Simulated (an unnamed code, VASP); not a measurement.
**Two plane-wave programs on CsCl**

File INCAR:

```
ALGO = Normal
EDIFF = 1E-6
ENCUT = 500
GGA = PE
GGA_COMPAT = F
ISIF = 2
ISMEAR = 0
LASPH = T
LCHARG = F
LREAL = F
LWAVE = F
NBANDS = 15
NELM = 120
PREC = Accurate
SIGMA = 0.05
```

The input KPOINTS:

```
k-points
0
Gamma
  6 6 6
```

File POSCAR:

```
CsCl
1.0
    4.2260750000      0.0000000000      0.0000000000
    0.0000000000      4.2260750000      0.0000000000
    0.0000000000      0.0000000000      4.1230000000
Cs Cl
1 1
Direct
    0.0000000000      0.0000000000      0.0000000000
    0.5000000000      0.5000000000      0.5000000000
```

Input for the unnamed code:

```yaml
crystal:
  lattice:
    - [4.226075, 0.0, 0.0]
    - [0.0, 4.226075, 0.0]
    - [0.0, 0.0, 4.123]
  atoms:
    - { symbol: Cs, position: [0.0, 0.0, 0.0] }
    - { symbol: Cl, position: [0.5, 0.5, 0.5] }
basis:
  ecutwfc: 420
kpoints:
  mp_grid: { grid: [6, 6, 6] }
hamiltonian:
  xc: pbe
scf:
  occupations: { method: gaussian, width: 0.05 }
output:
  forces: true
  stress: true
  eigenvalues: true
```

Change from the starting cell: strain +0.025 along x and y, +0.000 along z, atoms carried along.

Alike in both runs: task single point; functional PBE; k mesh 6 × 6 × 6; occupations gaussian, width 0.05 eV; no spin polarisation.

|  | VASP | unnamed code |
| --- | --- | --- |
| version | VASP 6.6.1 | unnamed code |
| potentials or method | VASP PAW PBE potentials, release 64 (Cs_sv, Cl), cutoff 500 eV | scalar-relativistic, plane waves, PAW |
| valence electrons in the cell | 16 | 16 |

|  | VASP | unnamed code | unnamed code less VASP |
| --- | --- | --- | --- |
| gap on the k mesh at the Fermi level (eV) | 4.98 | 4.99 | +0.010 |
| least direct gap on the mesh (eV) | 4.98 | 4.99 | +0.010 |
| pressure (GPa) | 0.2 | 0.2 | -0.01 |
| traceless stress, the component that is largest in VASP (GPa) | 0.45 | 0.45 | 0.000 |

Spin-orbit coupling is off throughout.

Time and hardware:

|  | unnamed code | VASP |
| --- | --- | --- |
| wall time | 2.2 s | not given |
| run on | 1 thread | 1 core |
| processor | Arm Neoverse V1 | Intel Xeon 8259CL |
| launch command | `dft run input.yaml --threads 1 --pin off --max-ram 2560MiB --backend cpu --events-out ev --progress --plain --runs-dir out` | `mpirun -np 1 vasp_std > vasp.out` |

Each run was timed once on a host shared with other jobs, which can slow it. A run may also have computed things that aren't shown. The unnamed code was a development build. These times show the scale of the cost.
